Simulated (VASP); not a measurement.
NaCl:

```
Na Cl
1.0
     4.53530   -0.02307   -0.04121
    -0.03996    7.60972    0.03572
    -0.07203    0.03605    8.00632
Na Cl
4 4
Direct
  0.48668 0.16349 0.74971
  0.99961 0.65362 0.73545
  0.00609 0.31730 0.28092
  0.49379 0.84797 0.23088
  0.97362 0.03275 0.74840
  0.52397 0.48079 0.75696
  0.50458 0.52623 0.24553
  0.01167 0.97785 0.25215
```

| Quantity | Value |
| --- | --- |
| Program | VASP 6.6.1 |
| Task | relaxation of cell and atoms |
| Functional | PBE |
| Dispersion | D3(BJ) |
| Potentials or basis | VASP PAW PBE potentials, release 64 (Na_pv, Cl) |
| Cutoff | 600 eV |
| k mesh | 4 × 2 × 2 |
| Occupations | gaussian, width 0.1 eV |
| Spin | no spin polarisation |

At the start: pressure 0.6 GPa; volume 34.54 Å³/atom.

Q: Where does the relaxation end?

A: Over 65 steps the energy falls by 334.3 meV/atom and the volume is 21.67 Å³/atom (-37.3 %); space group P1 (No. 1, to 0.1 Å) before, Fm-3m (No. 225, to 0.1 Å).

The path:
```csv
step,energy change (eV),largest force (eV/Å),pressure (GPa),volume (Å³)
1,0.0000,0.9662,0.62,276.28
3,-0.2304,0.4503,-0.79,289.19
5,-0.3860,0.2008,0.09,273.15
7,-0.3983,0.1246,0.02,273.58
9,-0.4064,0.0628,-0.02,273.31
11,-0.4102,0.1001,-0.01,272.69
13,-0.4161,0.2974,-0.02,269.91
15,-0.4203,0.1869,-0.02,270.64
17,-0.4405,0.2010,-0.05,268.03
19,-0.5135,0.3879,-0.46,253.84
21,-0.5359,0.7525,-0.76,241.10
23,-0.5400,0.7641,-0.82,240.50
25,-0.5587,0.8129,-1.05,237.62
27,-0.6306,0.9816,-1.45,222.84
29,-0.6442,0.9317,-1.47,225.68
31,-0.7227,1.1318,-0.63,206.97
33,-0.7696,0.8880,-1.16,213.31
35,-0.9658,0.7551,-0.91,208.01
37,-1.3868,0.8391,1.45,184.98
39,-1.6252,0.5301,0.33,187.51
41,-1.7514,0.2411,-0.91,193.57
43,-1.8923,0.4374,1.04,176.89
45,-2.0188,0.4484,1.12,174.19
47,-2.0455,0.4814,1.31,172.82
49,-2.1980,0.2977,-0.87,184.31
51,-2.2835,0.2855,-1.01,183.53
53,-2.5029,0.3831,0.13,173.90
55,-2.5976,0.3099,0.40,171.88
57,-2.6427,0.1947,-0.13,174.73
59,-2.6714,0.0656,-0.04,173.60
61,-2.6733,0.0397,0.05,173.16
63,-2.6734,0.0225,0.23,172.11
65,-2.6747,0.0164,0.01,173.35
```

Final structure:
```
Na Cl
1.0
     3.76059   -0.80233   -0.86155
    -1.70448    8.13780    2.87427
    -1.87186    2.77813    7.11815
Na Cl
4 4
Direct
  0.74566 0.24945 0.75046
  0.24562 0.74996 0.74997
  0.75445 0.24999 0.25032
  0.25380 0.74957 0.25042
  0.99638 0.00033 0.74940
  0.49636 0.50012 0.74959
  0.50407 0.50043 0.25017
  0.00367 0.00014 0.24967
```

Caveat: the volume moved by over 15 % at a fixed basis, so the end points are rough.

Cost: the PBE+D3(BJ) cell relaxation behind this (8 atoms in its input) needed 56 min of wall time on one MPI rank of AMD EPYC 9R45 (Zen 5). The command was `mpirun -np 1 vasp_std > vasp.out`. The host was shared with other jobs.
